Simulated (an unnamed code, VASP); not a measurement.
FeO in VASP and in the unnamed code

```
CELL_PARAMETERS angstrom
0.00000 2.15540 2.15540
2.15540 0.00000 2.15540
2.15540 2.15540 0.00000
ATOMIC_POSITIONS crystal
Fe 0.00000 0.00000 0.00000
O 0.50000 0.50000 0.50000
```

Alike in both runs: task single point; functional PBE; k mesh 11 × 11 × 11; occupations gaussian, width 0.017 eV; collinear spin.

|  | VASP | unnamed code |
| --- | --- | --- |
| version | VASP 6.6.1 | unnamed code |
| potentials or method | VASP PAW PBE potentials, release 64 (Fe, O), cutoff 520 eV | all-electron LAPW, scalar-relativistic |

```csv
,VASP,unnamed code,unnamed code less VASP
gap on the k mesh at the Fermi level (eV),none,none,-
pressure (GPa),-0.2,-0.4,-0.13
net moment per atom (μB),2.00,2.00,0.000
size of the moment on the site where the two differ most (μB),0.30,0.32,+0.020
```

Site moments also hang on the region over which each program counts them. A gap of «none» marks a metal or a gap that the smearing closes. The unnamed code ran all-electron here, and VASP with PAW potentials.

How long it took:

- unnamed code: 11 s of wall time on 2 threads of an Arm Neoverse V2, started by `dft run input.yaml --threads 2 --pin off --max-ram 6144MiB --backend cpu --events-out ev --progress --plain --runs-dir out`.

Each run was timed once on a host shared with other jobs, which can slow it. A time includes anything else that the run computed. The unnamed code was a development build. These times show the scale of the cost.
